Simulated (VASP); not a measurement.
Te2Mo: single point with PBE+D3(BJ)

Te2Mo, a slab with vacuum:

```
Mo Te
1.0
     3.71500    0.00000    0.00000
    -1.85750    3.21728    0.00000
     0.00000    0.00000   32.00000
Mo Te
1 2
Direct
  0.00000 0.00000 0.50000
  0.33333 0.66667 0.56120
  0.33333 0.66667 0.43880
```

```yaml
Program: VASP 6.6.1
Task: single point
Functional: PBE
Dispersion: D3(BJ)
Potentials_or_basis: VASP PAW PBE potentials, release 64 (Mo_sv, Te)
Cutoff: 400 eV
k_mesh: 9 × 9 × 1
Occupations: gaussian, width 0.02 eV
Spin: no spin polarisation
Dipole_correction: yes
Further_INCAR_settings: ALGO = Normal; EDIFF = 1e-06; NBANDS = 20; NELMDL = -8
```

- Largest force: 2.153 eV/Å
- Band gap on the k mesh: 0.92 eV
- Dispersion energy per atom: -0.396 eV

Forces in eV/Å, atoms in the order of the input:
```
Mo   0.000  0.000  0.000
Te   0.000  0.000 -2.153
Te   0.000  0.000  2.153
```

Levels at points of the mesh, in eV from the valence-band top:
```tsv
k point	band 10	band 11	band 12	band 13	band 14	band 15	band 16	band 17
(0.00, 0.00, 0.00)	-1.27	-0.71	-0.71	-0.48	2.37	2.37	2.47	2.47
```

Wall time 79 s on 1 thread of Intel Xeon 8481C (shared host), peak memory 0.36 GiB.

Caveat: spin-orbit coupling is left out, which moves the levels of the heavy elements.
